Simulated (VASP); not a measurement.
# Si3Ge (P-4m2) in VASP: a series of runs

Si3Ge is run at these levels: HSE06; tasks: single point.

Program: VASP 6.6.1. These are calculated values, not measurements. Logs are shortened: lines on timing, memory, paths and dates and some standing lists are left out, and cuts for length are marked.

## 1. The cell of the first run

It takes space group P-4m2 (No. 115, tetragonal). Conventional cell: a = 3.754 Å, b = 3.754 Å, c = 5.294 Å, α = 90.00°, β = 90.00°, γ = 90.00°. Si (site symmetry 2mm) has 2 Si at 2.28 Å and 2 Ge at 2.31 Å within 3.0 Å. Si (site symmetry -4m2) has 4 Si at 2.28 Å within 3.0 Å. Within 3.1 Å of Ge (site symmetry -4m2) lie 4 Si at 2.31 Å.

## 2. Single point, HSE06 (strain -3.5%)

File POSCAR:

```
Si3Ge
1.0
    3.7539572859      0.0000000000      0.0000000000
    0.0000000000      3.7539572859      0.0000000000
    0.0000000000      0.0000000000      5.2944907185
Si Ge
3 1
Direct
    0.5000000000      0.0000000000      0.7547639268
    0.5000000000      0.5000000000      0.0000000000
    0.0000000000      0.5000000000      0.2452360732
    0.0000000000      0.0000000000      0.5000000000
```

File INCAR.step1:

```
SYSTEM = Si3Ge
ALGO     = Normal         ! electronic algorithm
EDIFF    = 1E-5           ! SCF threshold, eV
ENCUT    = 520            ! plane-wave cutoff, eV
GGA      = PE             ! functional
ISIF     = 2              ! what is computed and relaxed
ISMEAR   = -1             ! smearing method
LASPH    = .TRUE.         ! aspherical terms in the spheres
LREAL    = .FALSE.        ! projectors in reciprocal space
LWAVE    = .TRUE.         ! write WAVECAR
NBANDS   = 21             ! bands
NELM     = 100            ! most SCF steps
PREC     = Accurate       ! precision mode
SIGMA    = 0.02           ! smearing width, eV
```

File INCAR.step2:

```
SYSTEM = Si3Ge
ALGO     = Normal         ! electronic algorithm
EDIFF    = 1E-7           ! SCF threshold, eV
ENCUT    = 520            ! plane-wave cutoff, eV
GGA      = PE             ! functional
HFSCREEN = 0.2079         ! screening, 1/A
ISIF     = 2              ! what is computed and relaxed
ISMEAR   = -1             ! smearing method
ISTART   = 1            
LASPH    = .TRUE.         ! aspherical terms in the spheres
LCHARG   = .TRUE.         ! write CHGCAR
LELF     = .TRUE.         ! ELF
LHFCALC  = .TRUE.         ! exact exchange
LREAL    = .FALSE.        ! projectors in reciprocal space
LVHAR    = .TRUE.       
LWAVE    = .FALSE.        ! write WAVECAR
NBANDS   = 21             ! bands
NELM     = 100            ! most SCF steps
PREC     = Accurate       ! precision mode
PRECFOCK = Normal       
SIGMA    = 0.02           ! smearing width, eV
```

File KPOINTS:

```
k-points
0
G
  4 4 4
  0 0 0
```

Potentials or basis: VASP PAW PBE potentials, release 64 (Si, Ge_d).

Started as:

```console
$ cat potpaw_PBE.64/Si/POTCAR potpaw_PBE.64/Ge_d/POTCAR > POTCAR
$ cp INCAR.step1 INCAR
$ mpirun -np 1 vasp_std > vasp.out
$ cp INCAR.step2 INCAR
$ mpirun -np 1 vasp_std > vasp.out
```

OUTCAR:

```text
SYSTEM = Si3Ge
   EDIFF = 1E-7
   ENCUT = 520
   GGA = PE
   HFSCREEN = 0.2079
   ISIF = 2
   ISMEAR = -1
   ISTART = 1
   LASPH = .TRUE.
   LHFCALC = .TRUE.
   LREAL = .FALSE.
   NELM = 100
   PREC = Accurate
   PRECFOCK = Normal

 ion  position               nearest neighbor table
   1  0.500  0.000  0.755-   2 2.28   2 2.28   4 2.31   4 2.31
   2  0.500  0.500  0.000-   1 2.28   3 2.28   1 2.28   3 2.28
   3  0.000  0.500  0.245-   2 2.28   2 2.28   4 2.31   4 2.31
   4  0.000  0.000  0.500-   1 2.31   3 2.31   3 2.31   1 2.31

  LATTYP: Found a simple tetragonal cell.
 ALAT       =     3.7539572859
 C/A-ratio  =     1.4103758555

  Lattice vectors:

 A1 = (   3.7539572859,   0.0000000000,   0.0000000000)
 A2 = (   0.0000000000,   3.7539572859,   0.0000000000)
 A3 = (   0.0000000000,   0.0000000000,   5.2944907185)

Analysis of symmetry for initial positions (statically):
=====================================================================
 Subroutine PRICEL returns:
 Original cell was already a primitive cell.

 Routine SETGRP: Setting up the symmetry group for a
 simple tetragonal supercell.

 Subroutine GETGRP returns: Found  8 space group operations
 (whereof  8 operations were pure point group operations)
 out of a pool of 16 trial point group operations.

The static configuration has the point symmetry D_2d.

Analysis of symmetry for dynamics (positions and initial velocities):
=====================================================================
 Subroutine PRICEL returns:
 Original cell was already a primitive cell.

 Routine SETGRP: Setting up the symmetry group for a
 simple tetragonal supercell.

 Subroutine GETGRP returns: Found  8 space group operations
 (whereof  8 operations were pure point group operations)
 out of a pool of 16 trial point group operations.

The dynamic configuration has the point symmetry D_2d.

 Subroutine INISYM returns: Found  8 space group operations
 (whereof  8 operations are pure point group operations),
 and found     1 'primitive' translations

----------------------------------------------------------------------------------------

                                     Primitive cell

  volume of cell :      74.6110

  direct lattice vectors                    reciprocal lattice vectors
     3.753957286  0.000000000  0.000000000     0.266385556  0.000000000  0.000000000
     0.000000000  3.753957286  0.000000000     0.000000000  0.266385556  0.000000000
     0.000000000  0.000000000  5.294490718     0.000000000  0.000000000  0.188875579

  length of vectors
     3.753957286  3.753957286  5.294490718     0.266385556  0.266385556  0.188875579

  position of ions in fractional coordinates (direct lattice)
     0.500000000  0.000000000  0.754763927
     0.500000000  0.500000000  0.000000000
     0.000000000  0.500000000  0.245236073
     0.000000000  0.000000000  0.500000000

  ion indices of the primitive-cell ions
   primitive index   ion index
                 1           1
                 2           2
                 3           3
                 4           4

----------------------------------------------------------------------------------------

 KPOINTS: k-points

Automatic generation of k-mesh.
 Grid dimensions read from file:
 generate k-points for:    4    4    4

 Generating k-lattice:

  Cartesian coordinates                     Fractional coordinates (reciprocal lattice)
     0.066596389  0.000000000  0.000000000     0.250000000  0.000000000  0.000000000
     0.000000000  0.066596389  0.000000000     0.000000000  0.250000000  0.000000000
     0.000000000  0.000000000  0.047218895     0.000000000  0.000000000  0.250000000

  Length of vectors
     0.066596389  0.066596389  0.047218895

  Shift w.r.t. Gamma in fractional coordinates (k-lattice)
     0.000000000  0.000000000  0.000000000

 Subroutine IBZKPT returns following result:
 ===========================================

 Found     18 irreducible k-points:

 Following reciprocal coordinates:
            Coordinates               Weight
  0.000000  0.000000  0.000000      1.000000
  0.250000  0.000000  0.000000      4.000000
  0.500000  0.000000  0.000000      2.000000
  0.250000  0.250000  0.000000      4.000000
  0.500000  0.250000  0.000000      4.000000
  0.500000  0.500000  0.000000      1.000000
[... 10 lines left out ...]
  0.500000  0.250000  0.500000      4.000000
  0.500000  0.500000  0.500000      1.000000
   k-points           NKPTS =     18   k-points in BZ     NKDIM =     64   number of bands    NBANDS=     21
   number of dos      NEDOS =    301   number of ions     NIONS =      4
   total plane-waves  NPLWV =  31360
   dimension x,y,z NGX =    28 NGY =   28 NGZ =   40
   dimension x,y,z NGXF=    56 NGYF=   56 NGZF=   80
   ions per type =               3   1
   NGX,Y,Z   is equivalent  to a cutoff of  12.40, 12.40, 12.56 a.u.
   NGXF,Y,Z  is equivalent  to a cutoff of  24.80, 24.80, 25.12 a.u.
 SYSTEM =  Si3Ge
   PREC   = accura    normal or accurate (medium, high low for compatibility)
   ISTART =      1    job   : 0-new  1-cont  2-samecut
   ICHARG =      0    charge: 1-file 2-atom 10-const
   ISPIN  =      1    spin polarized calculation?
   LNONCOLLINEAR =      F non collinear calculations
   LSORBIT =      F    spin-orbit coupling
   LASPH  =      T    aspherical Exc in radial PAW
   ENCUT  =  520.0 eV  38.22 Ry    6.18 a.u.   6.98  6.98  9.84*2*pi/ulx,y,z
   NELM   =    100;   NELMIN=  2; NELMDL=  0     # of ELM steps
   EDIFF  = 0.1E-06   stopping-criterion for ELM
   LREAL  =      F    real-space projection
   EDIFFG = 0.1E-05   stopping-criterion for IOM
   NSW    =      0    number of steps for IOM
   IBRION =     -1    ionic relax: 0-MD 1-quasi-New 2-CG
   NFREE  =      0    steps in history (QN), initial steepest desc. (CG)
   ISIF   =      2    stress and relaxation
   ISYM   =      3    0-nonsym 1-usesym 2-fastsym
   POTIM  = 0.5000    time-step for ionic-motion
   TEBEG  =    0.0;   TEEND  =   0.0 temperature during run
   PSTRESS=    0.0 pullay stress
   NELECT =      26.0000    total number of electrons
   NUPDOWN=      -1.0000    fix difference up-down
   EMIN   =  10.00;   EMAX   =-10.00  energy-range for DOS
   EFERMI =   0.00;   METHOD = LEGACY
   ISMEAR =    -1;   SIGMA  =   0.02  broadening in eV -4-tet -1-fermi 0-gaus
   EFERMI_NEDOS =   21; number of points for ismear=-14 and -15
   IALGO  =     38    algorithm
   IMIX   =      1    mixing-type and parameters
     AMIX     =   0.40;   BMIX     =  1.00
     AMIX_MAG =   1.60;   BMIX_MAG =  1.00
  volume/ion in A,a.u.               =      18.65       125.87
  Fermi-wavevector in a.u.,A,eV,Ry     =   1.152033  2.177027 18.057387  1.327181
  Thomas-Fermi vector in A             =   2.288687
   LORBIT       =      0    0 simple, 1 ext, 2 COOP (PROOUT), +10 PAW based schemes
   GGA     = PE    functional components
   LHFCALC =     T    Hartree Fock is set to
   PRECFOCK=normal    Normal, Fast or Accurate (Low or Medium for compatibility)
   ENCUT4O =  -1.0   cutoff for four orbital integrals eV
   NKREDX  =     1    reduce k-point grid by
   NKREDY  =     1    reduce k-point grid by
   NKREDZ  =     1    reduce k-point grid by
   AEXX    =    0.2500 exact exchange contribution
   HFSCREEN=    0.2079 screening length (either q_TF or 0.3 A-1)
   HFSCREENC=   0.2079 screening length for correlation (either q_TF or 0.3 A-1)
   ENCUTFOCK=  -1.0 apply spherical cutoff to Coloumb kernel
   IVDW    =     0    specifies the selected vdW correction
   LEPSILON=     F    determine dielectric tensor
   LRPA    =     F    only Hartree local field effects (RPA)
 non-spin polarized calculation
  energy-cutoff  :      520.00
  volume of cell :       74.61
 maximum number of plane-waves:      2032
 NGX is ok and might be reduce to    28
  NGX = 24; NGY = 24; NGZ = 30

 number of electron      25.9999981 magnetization

 Free energy of the ion-electron system (eV)
  ---------------------------------------------------
  ext. energy  EPLUGINS =         0.00000000
  ---------------------------------------------------
  free energy    TOTEN  =       -23.72507919 eV

  energy without entropy =      -23.72507919  energy(sigma->0) =      -23.72507919

 E-fermi :   6.7023     XC(G=0):  -8.2884

 val. band max:        6.3281418398   @ k =   0.0000   0.0000   0.0000
 cond. band min:       7.0603642438   @ k =   0.5000   0.5000   0.0000
 fundamental gap:      0.7322224040
 Fermi energy:         6.7023242601

 k-point     1 :       0.0000    0.0000    0.0000
  band No.  band energies     occupation
      1     -21.0083      2.00000
      2     -20.9999      2.00000
      3     -20.9999      2.00000
      4     -20.9719      2.00000
      5     -20.9576      2.00000
      6      -7.9834      2.00000
[... 13 lines left out ...]
     20      15.1313      0.00000
     21      15.4357      0.00000

 k-point     2 :       0.2500    0.0000    0.0000
  band No.  band energies     occupation
      1     -21.0046      2.00000
      2     -21.0010      2.00000
      3     -20.9998      2.00000
      4     -20.9697      2.00000
      5     -20.9593      2.00000
      6      -7.3448      2.00000
[... 13 lines left out ...]
     20      13.7116      0.00000
     21      15.4947      0.00000

 k-point     3 :       0.5000    0.0000    0.0000
  band No.  band energies     occupation
      1     -21.0058      2.00000
      2     -20.9996      2.00000
      3     -20.9978      2.00000
      4     -20.9669      2.00000
      5     -20.9611      2.00000
      6      -5.7405      2.00000
[... 13 lines left out ...]
     20      13.6469      0.00000
     21      13.9835      0.00000

 k-point     4 :       0.2500    0.2500    0.0000
  band No.  band energies     occupation
      1     -21.0037      2.00000
      2     -21.0027      2.00000
      3     -20.9955      2.00000
      4     -20.9681      2.00000
      5     -20.9612      2.00000
      6      -6.7040      2.00000
[... 13 lines left out ...]
     20      13.5287      0.00000
     21      13.6049      0.00000

 k-point     5 :       0.5000    0.2500    0.0000
  band No.  band energies     occupation
      1     -21.0056      2.00000
      2     -21.0028      2.00000
      3     -20.9905      2.00000
      4     -20.9660      2.00000
      5     -20.9631      2.00000
      6      -5.0915      2.00000
[... 13 lines left out ...]
     20      16.0298      0.00000
     21      16.1341      0.00000
[... 238 lines left out ...]
     20      14.7798      0.00000
     21      14.9849      0.00000

 k-point    16 :       0.2500    0.2500    0.5000
  band No.  band energies     occupation
      1     -21.0038      2.00000
      2     -21.0028      2.00000
      3     -20.9955      2.00000
      4     -20.9679      2.00000
      5     -20.9612      2.00000
      6      -5.7219      2.00000
[... 13 lines left out ...]
     20      13.7038      0.00000
     21      13.7577      0.00000

 k-point    17 :       0.5000    0.2500    0.5000
  band No.  band energies     occupation
      1     -21.0057      2.00000
      2     -21.0029      2.00000
      3     -20.9905      2.00000
      4     -20.9657      2.00000
      5     -20.9631      2.00000
      6      -4.7543      2.00000
[... 13 lines left out ...]
     20      14.7949      0.00000
     21      14.9712      0.00000

 k-point    18 :       0.5000    0.5000    0.5000
  band No.  band energies     occupation
      1     -21.0054      2.00000
      2     -21.0054      2.00000
      3     -20.9844      2.00000
      4     -20.9652      2.00000
      5     -20.9643      2.00000
      6      -3.3764      2.00000
[... 13 lines left out ...]
     20      12.7557      0.00000
     21      12.7557      0.00000

------------------------ aborting loop because EDIFF is reached ----------------------------------------

  FORCE on cell =-STRESS in cart. coord.  units (eV):
  Direction    XX          YY          ZZ          XY          YZ          ZX
  --------------------------------------------------------------------------------------
  -------------------------------------------------------------------------------------
  Total        5.8104524      5.8104524      5.1642428      0.0000000      0.0000000      0.0000000
  in kB      124.7721577    124.7721577    110.8956197      0.0000000      0.0000000      0.0000000
  external PRESSURE =     120.1466450 kB  Pullay stress =       0.0000000 kB

 VOLUME and BASIS-vectors are now :
 -----------------------------------------------------------------------------
  energy-cutoff  :      520.00
  volume of cell :       74.61
      direct lattice vectors                 reciprocal lattice vectors
     3.753957286  0.000000000  0.000000000     0.266385556  0.000000000  0.000000000
     0.000000000  3.753957286  0.000000000     0.000000000  0.266385556  0.000000000
     0.000000000  0.000000000  5.294490718     0.000000000  0.000000000  0.188875579

 POSITION                                       TOTAL-FORCE (eV/Angst)
 -----------------------------------------------------------------------------------
      1.87698      0.00000      3.99609         0.000000     -0.000000      0.063901
      1.87698      1.87698      0.00000        -0.000000     -0.000000      0.000000
      0.00000      1.87698      1.29840         0.000000     -0.000000     -0.063901
      0.00000      0.00000      2.64725         0.000000      0.000000      0.000000
 -----------------------------------------------------------------------------------
    total drift:                               -0.000003      0.000001     -0.000002

  FREE ENERGIE OF THE ION-ELECTRON SYSTEM (eV)
  ---------------------------------------------------
  free  energy   TOTEN  =       -23.7250791945 eV

  energy  without entropy=      -23.7250791941  energy(sigma->0) =      -23.72507919
```

It took 42 min on 1 thread of AMD EPYC 7R13 (Zen 3), shared host; peak memory 0.28 GiB.

What came out:

- Free energy: -23.7251 eV
- Pressure: 12.0 GPa
- Largest force: 0.064 eV/Å
- Band gap on the k mesh: 0.73 eV (least direct gap 1.02 eV)

Forces on the atoms (eV/Å):
```
Si   0.000  0.000  0.064
Si   0.000  0.000  0.000
Si   0.000  0.000 -0.064
Ge   0.000  0.000  0.000
```

Caveat: the cell differs from its parent crystal (strain -3.5%); the cell stands under pressure; the PAW data sets were made with another functional, which shifts forces and pressure a little.

[end of part 1 of 2]
